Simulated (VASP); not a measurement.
# SrRe (Pm-3m) in VASP: notebook

Aim: see how the results for SrRe move with the level of theory and the settings. Levels: r2SCAN, PBE. Tasks: single point.

Everything below comes from runs of VASP 6.6.1. Logs are shortened: lines on timing, memory, paths and dates and some standing lists are left out, and cuts for length are marked.

## Step 1: The cell of the first run

The structure is cubic, space group Pm-3m (No. 221). The conventional cell has a = 3.575 Å, b = 3.575 Å, c = 3.575 Å, α = 90.00°, β = 90.00°, γ = 90.00°. Within 4.1 Å of Sr (site symmetry m-3m) lie 8 Re at 3.10 Å and 6 Sr at 3.58 Å. Within 4.1 Å of Re (site symmetry m-3m) lie 8 Sr at 3.10 Å and 6 Re at 3.58 Å.

## Step 2: Single point, r2SCAN (22.85 Å³/atom)

POSCAR

```
SrRe
1.0
    3.5752506787      0.0000000000      0.0000000000
    0.0000000000      3.5752506787      0.0000000000
    0.0000000000      0.0000000000      3.5752506787
Sr Re
1 1
Direct
    0.0000000000      0.0000000000      0.0000000000
    0.5000000000      0.5000000000      0.5000000000
```

INCAR.step1

```
PREC = Accurate
ENCUT = 660
ISMEAR = 0
SIGMA = 0.05
LREAL = False
LASPH = True
NELM = 120
NBANDS = 16
GGA = PE
ALGO = Normal
EDIFF = 1E-5
LWAVE = True
LCHARG = False
GGA_COMPAT = False
```

INCAR.step2

```
PREC = Accurate
ENCUT = 660
EDIFF = 1E-6
ISMEAR = 0
SIGMA = 0.05
LREAL = False
LASPH = True
NELM = 120
ALGO = Normal
ISIF = 2
LWAVE = False
LCHARG = False
METAGGA = R2SCAN
LMIXTAU = True
NBANDS = 16
ISTART = 1
GGA_COMPAT = False
```

KPOINTS

```
regular mesh
0
Gamma
  10 10 10
```

Potentials or basis: VASP PAW PBE potentials, release 64 (Sr_sv, Re).

Launch:

```
$ cat potpaw_PBE.64/Sr_sv/POTCAR potpaw_PBE.64/Re/POTCAR > POTCAR
$ cp INCAR.step1 INCAR
$ mpirun -np 1 vasp_std > vasp.out
$ cp INCAR.step2 INCAR
$ mpirun -np 1 vasp_std > vasp.out
```

OUTCAR:

```text
PREC = Accurate
   ENCUT = 660
   EDIFF = 1E-6
   ISMEAR = 0
   LREAL = False
   LASPH = True
   NELM = 120
   ISIF = 2
   METAGGA = R2SCAN
   ISTART = 1

 ion  position               nearest neighbor table
   1  0.000  0.000  0.000-   2 3.10   2 3.10   2 3.10   2 3.10   2 3.10   2 3.10   2 3.10   2 3.10

   2  0.500  0.500  0.500-   1 3.10   1 3.10   1 3.10   1 3.10   1 3.10   1 3.10   1 3.10   1 3.10

  LATTYP: Found a simple cubic cell.
 ALAT       =     3.5752506787

  Lattice vectors:

 A1 = (   3.5752506787,   0.0000000000,   0.0000000000)
 A2 = (   0.0000000000,   3.5752506787,   0.0000000000)
 A3 = (   0.0000000000,   0.0000000000,   3.5752506787)

Analysis of symmetry for initial positions (statically):
=====================================================================
 Subroutine PRICEL returns:
 Original cell was already a primitive cell.

 Routine SETGRP: Setting up the symmetry group for a
 simple cubic supercell.

 Subroutine GETGRP returns: Found 48 space group operations
 (whereof 48 operations were pure point group operations)
 out of a pool of 48 trial point group operations.

The static configuration has the point symmetry O_h .

Analysis of symmetry for dynamics (positions and initial velocities):
=====================================================================
 Subroutine PRICEL returns:
 Original cell was already a primitive cell.

 Routine SETGRP: Setting up the symmetry group for a
 simple cubic supercell.

 Subroutine GETGRP returns: Found 48 space group operations
 (whereof 48 operations were pure point group operations)
 out of a pool of 48 trial point group operations.

The dynamic configuration has the point symmetry O_h .

 Subroutine INISYM returns: Found 48 space group operations
 (whereof 48 operations are pure point group operations),
 and found     1 'primitive' translations

----------------------------------------------------------------------------------------

                                     Primitive cell

  volume of cell :      45.7003

  direct lattice vectors                    reciprocal lattice vectors
     3.575250679  0.000000000  0.000000000     0.279700667  0.000000000  0.000000000
     0.000000000  3.575250679  0.000000000     0.000000000  0.279700667  0.000000000
     0.000000000  0.000000000  3.575250679     0.000000000  0.000000000  0.279700667

  length of vectors
     3.575250679  3.575250679  3.575250679     0.279700667  0.279700667  0.279700667

  position of ions in fractional coordinates (direct lattice)
     0.000000000  0.000000000  0.000000000
     0.500000000  0.500000000  0.500000000

  ion indices of the primitive-cell ions
   primitive index   ion index
                 1           1
                 2           2

----------------------------------------------------------------------------------------

 KPOINTS: regular mesh

Automatic generation of k-mesh.
 Grid dimensions read from file:
 generate k-points for:   10   10   10

 Generating k-lattice:

  Cartesian coordinates                     Fractional coordinates (reciprocal lattice)
     0.027970067  0.000000000  0.000000000     0.100000000  0.000000000  0.000000000
     0.000000000  0.027970067  0.000000000     0.000000000  0.100000000  0.000000000
     0.000000000  0.000000000  0.027970067     0.000000000  0.000000000  0.100000000

  Length of vectors
     0.027970067  0.027970067  0.027970067

  Shift w.r.t. Gamma in fractional coordinates (k-lattice)
     0.000000000  0.000000000  0.000000000

 Subroutine IBZKPT returns following result:
 ===========================================

 Found     56 irreducible k-points:

 Following reciprocal coordinates:
            Coordinates               Weight
  0.000000  0.000000  0.000000      1.000000
  0.100000  0.000000  0.000000      6.000000
  0.200000  0.000000  0.000000      6.000000
  0.300000  0.000000  0.000000      6.000000
  0.400000  0.000000  0.000000      6.000000
  0.500000  0.000000  0.000000      3.000000
[... 16 lines left out ...]
  0.200000  0.100000  0.100000     24.000000
  0.300000  0.100000  0.100000     24.000000
 [... further k-points ...]
   k-points           NKPTS =     56   k-points in BZ     NKDIM =     56   number of bands    NBANDS=     16
   number of dos      NEDOS =    301   number of ions     NIONS =      2
   total plane-waves  NPLWV =  27000
   dimension x,y,z NGX =    30 NGY =   30 NGZ =   30
   dimension x,y,z NGXF=    60 NGYF=   60 NGZF=   60
   ions per type =               1   1
   NGX,Y,Z   is equivalent  to a cutoff of  13.95, 13.95, 13.95 a.u.
   NGXF,Y,Z  is equivalent  to a cutoff of  27.90, 27.90, 27.90 a.u.
 SYSTEM =  unknown system
   PREC   = accura    normal or accurate (medium, high low for compatibility)
   ISTART =      1    job   : 0-new  1-cont  2-samecut
   ICHARG =      0    charge: 1-file 2-atom 10-const
   ISPIN  =      1    spin polarized calculation?
   LNONCOLLINEAR =      F non collinear calculations
   LSORBIT =      F    spin-orbit coupling
   LASPH  =      T    aspherical Exc in radial PAW
   ENCUT  =  660.0 eV  48.51 Ry    6.96 a.u.   7.49  7.49  7.49*2*pi/ulx,y,z
   NELM   =    120;   NELMIN=  2; NELMDL=  0     # of ELM steps
   EDIFF  = 0.1E-05   stopping-criterion for ELM
   LREAL  =      F    real-space projection
   EDIFFG = 0.1E-04   stopping-criterion for IOM
   NSW    =      0    number of steps for IOM
   IBRION =     -1    ionic relax: 0-MD 1-quasi-New 2-CG
   NFREE  =      0    steps in history (QN), initial steepest desc. (CG)
   ISIF   =      2    stress and relaxation
   ISYM   =      2    0-nonsym 1-usesym 2-fastsym
   POTIM  = 0.5000    time-step for ionic-motion
   TEBEG  =    0.0;   TEEND  =   0.0 temperature during run
   PSTRESS=    0.0 pullay stress
   NELECT =      17.0000    total number of electrons
   NUPDOWN=      -1.0000    fix difference up-down
   EMIN   =  10.00;   EMAX   =-10.00  energy-range for DOS
   EFERMI =   0.00;   METHOD = LEGACY
   ISMEAR =     0;   SIGMA  =   0.05  broadening in eV -4-tet -1-fermi 0-gaus
   EFERMI_NEDOS =   21; number of points for ismear=-14 and -15
   IALGO  =     38    algorithm
   IMIX   =      4    mixing-type and parameters
     AMIX     =   0.40;   BMIX     =  1.00
     AMIX_MAG =   1.60;   BMIX_MAG =  1.00
  volume/ion in A,a.u.               =      22.85       154.20
  Fermi-wavevector in a.u.,A,eV,Ry     =   1.177384  2.224932 18.860833  1.386232
  Thomas-Fermi vector in A             =   2.313731
   LORBIT       =      0    0 simple, 1 ext, 2 COOP (PROOUT), +10 PAW based schemes
   METAGGA = R2SCAN    functional components
   LHFCALC =     F    Hartree Fock is set to
   AEXX    =    0.0000 exact exchange contribution
   IVDW    =     0    specifies the selected vdW correction
   LEPSILON=     F    determine dielectric tensor
   LRPA    =     F    only Hartree local field effects (RPA)
 non-spin polarized calculation
 Gauss-broadening in eV      SIGMA  =   0.05
  energy-cutoff  :      660.00
  volume of cell :       45.70
 maximum number of plane-waves:      1791
 NGX is ok and might be reduce to    30

 number of electron      17.0000000 magnetization

 Free energy of the ion-electron system (eV)
  ---------------------------------------------------
  ext. energy  EPLUGINS =         0.00000000
  ---------------------------------------------------
  free energy    TOTEN  =       -63.54355169 eV

  energy without entropy =      -63.53749161  energy(sigma->0) =      -63.54052165

 E-fermi :   3.8063     XC(G=0): -11.6303

 val. band max:        3.8034592484   @ k =   0.2000   0.2000   0.0000
 cond. band min:       3.8069649061   @ k =   0.4000   0.2000   0.1000
 fundamental gap:      0.0035056576
 Fermi energy:         3.8062893829

 k-point     1 :       0.0000    0.0000    0.0000
  band No.  band energies     occupation
      1     -31.1512      2.00000
      2     -12.4468      2.00000
      3     -12.4468      2.00000
      4     -12.4468      2.00000
      5      -1.6224      2.00000
      6       1.3496      2.00000
[... 8 lines left out ...]
     15      12.7121      0.00000
     16      13.2940      0.00000

 k-point     2 :       0.1000    0.0000    0.0000
  band No.  band energies     occupation
      1     -31.1454      2.00000
      2     -12.5270      2.00000
      3     -12.4438      2.00000
      4     -12.4438      2.00000
      5      -1.4158      2.00000
      6       1.4195      2.00000
[... 8 lines left out ...]
     15      12.2376      0.00000
     16      13.1684      0.00000

 k-point     3 :       0.2000    0.0000    0.0000
  band No.  band energies     occupation
      1     -31.1303      2.00000
      2     -12.7293      2.00000
      3     -12.4360      2.00000
      4     -12.4360      2.00000
      5      -0.8346      2.00000
      6       1.6165      2.00000
[... 8 lines left out ...]
     15      11.7226      0.00000
     16      12.8475      0.00000

 k-point     4 :       0.3000    0.0000    0.0000
  band No.  band energies     occupation
      1     -31.1116      2.00000
      2     -12.9657      2.00000
      3     -12.4263      2.00000
      4     -12.4263      2.00000
      5       0.0115      2.00000
      6       1.8961      2.00000
[... 8 lines left out ...]
     15      12.2002      0.00000
     16      12.4634      0.00000
[... 324 lines left out ...]
 k-point    22 :       0.1000    0.1000    0.1000
  band No.  band energies     occupation
      1     -31.1343      2.00000
      2     -12.5470      2.00000
      3     -12.5016      2.00000
      4     -12.5016      2.00000
      5      -1.0317      2.00000
      6       1.6638      2.00000
[... 8 lines left out ...]
     15      11.4218      0.00000
     16      14.6289      0.00000

 k-point    23 :       0.2000    0.1000    0.1000
  band No.  band energies     occupation
      1     -31.1198      2.00000
      2     -12.7156      2.00000
      3     -12.5070      2.00000
      4     -12.4932      2.00000
      5      -0.5064      2.00000
      6       1.8288      2.00000
[... 8 lines left out ...]
     15      11.6369      0.00000
     16      13.8758      0.00000

 k-point    24 :       0.3000    0.1000    0.1000
  band No.  band energies     occupation
      1     -31.1018      2.00000
      2     -12.9392      2.00000
      3     -12.4864      2.00000
      4     -12.4829      2.00000
      5       0.2420      2.00000
      6       2.0575      2.00000
[... 8 lines left out ...]
     15      11.9590      0.00000
     16      13.3302      0.00000

 [... further k-points ...]

------------------------ aborting loop because EDIFF is reached ----------------------------------------

  FORCE on cell =-STRESS in cart. coord.  units (eV):
  Direction    XX          YY          ZZ          XY          YZ          ZX
  --------------------------------------------------------------------------------------
  -------------------------------------------------------------------------------------
  Total        0.9086331      0.9086331      0.9086331      0.0000000      0.0000000      0.0000000
  in kB       31.8551497     31.8551497     31.8551497      0.0000000      0.0000000      0.0000000
  external PRESSURE =      31.8551497 kB  Pullay stress =       0.0000000 kB

 VOLUME and BASIS-vectors are now :
 -----------------------------------------------------------------------------
  energy-cutoff  :      660.00
  volume of cell :       45.70
      direct lattice vectors                 reciprocal lattice vectors
     3.575250679  0.000000000  0.000000000     0.279700667  0.000000000  0.000000000
     0.000000000  3.575250679  0.000000000     0.000000000  0.279700667  0.000000000
     0.000000000  0.000000000  3.575250679     0.000000000  0.000000000  0.279700667

 POSITION                                       TOTAL-FORCE (eV/Angst)
 -----------------------------------------------------------------------------------
      0.00000      0.00000      0.00000         0.000000      0.000000      0.000000
      1.78763      1.78763      1.78763         0.000000      0.000000      0.000000
 -----------------------------------------------------------------------------------
    total drift:                                0.000000     -0.000000     -0.000000

  FREE ENERGIE OF THE ION-ELECTRON SYSTEM (eV)
  ---------------------------------------------------
  free  energy   TOTEN  =       -63.5435516872 eV

  energy  without entropy=      -63.5374916125  energy(sigma->0) =      -63.54052165
```

Run time: 3.3 min. Hardware: 1 thread of Intel Xeon (Emerald Rapids), shared host; peak memory 0.22 GiB.

Results:

```yaml
Free_energy: -63.5436 eV
Pressure: 3.2 GPa
Band_gap_on_the_k_mesh: zero (an odd number of electrons rules out a gap without spin polarisation)
```

Levels at points of the mesh, in eV from the Fermi level:
| k point | band 5 | band 6 | band 7 | band 8 | band 9 | band 10 | band 11 | band 12 |
| --- | --- | --- | --- | --- | --- | --- | --- | --- |
| (0.00, 0.00, 0.00) | -5.43 | -2.46 | -2.46 | 0.34 | 0.34 | 0.34 | 5.54 | 5.54 |
| (0.50, 0.00, 0.00) | -2.47 | -1.53 | -0.80 | 0.07 | 0.07 | 0.71 | 2.06 | 3.09 |
| (0.50, 0.50, 0.00) | -3.36 | -2.12 | -0.86 | -0.86 | 1.80 | 1.99 | 2.89 | 2.89 |
| (0.50, 0.50, 0.50) | -0.62 | -0.62 | -0.62 | 0.57 | 0.57 | 0.57 | 1.87 | 1.87 |

Caveat: the cell stands under pressure; the PAW data sets were made with another functional, which shifts forces and pressure a little; spin-orbit coupling is left out, which moves the levels of the heavy elements.

## Step 3: Single point, PBE (24.30 Å³/atom)

This run uses another cell than the first one, of 24.30 Å³/atom.

INCAR

```
SYSTEM = SrRe
  ALGO = Normal
  EDIFF = 1E-6
  ENCUT = 600
  GGA = PE
  GGA_COMPAT = .False.
  ISIF = 2
  ISMEAR = 0
  LASPH = .True.
  LCHARG = .False.
  LREAL = .False.
  LWAVE = .False.
  NBANDS = 16
  NELM = 120
  PREC = Accurate
  SIGMA = 0.05
```

KPOINTS

```
k-points
0
Gamma
  6 6 6
  0 0 0
```

POSCAR

```
SrRe
1.0
    3.6493024604      0.0000000000      0.0000000000
    0.0000000000      3.6493024604      0.0000000000
    0.0000000000      0.0000000000      3.6493024604
Sr Re
1 1
Direct
    0.0000000000      0.0000000000      0.0000000000
    0.5000000000      0.5000000000      0.5000000000
```

Potentials or basis: VASP PAW PBE potentials, release 64 (Sr_sv, Re).

Launch:

```
$ cat potpaw_PBE.64/Sr_sv/POTCAR potpaw_PBE.64/Re/POTCAR > POTCAR
$ mpirun -np 1 vasp_std > vasp.out
```

It took 15 s on 1 thread of Intel Xeon 8481C, shared host; peak memory 0.18 GiB.

Results (log left out):

```
Free energy            : -10.2340 eV
Pressure               : -0.3 GPa
Band gap on the k mesh : zero (an odd number of electrons rules out a gap without spin polarisation)
```

Levels at points of the mesh, in eV from the Fermi level:
```csv
k point,band 6,band 7,band 8,band 9,band 10,band 11
"(0.00, 0.00, 0.00)",-2.12,-2.12,0.35,0.35,0.35,4.98
"(0.50, 0.00, 0.00)",-1.28,-0.87,0.11,0.11,0.69,1.70
"(0.50, 0.50, 0.00)",-1.93,-0.69,-0.69,1.49,1.65,2.62
"(0.50, 0.50, 0.50)",-0.55,-0.55,0.66,0.66,0.66,1.55
```

Caveat: spin-orbit coupling is left out, which moves the levels of the heavy elements.
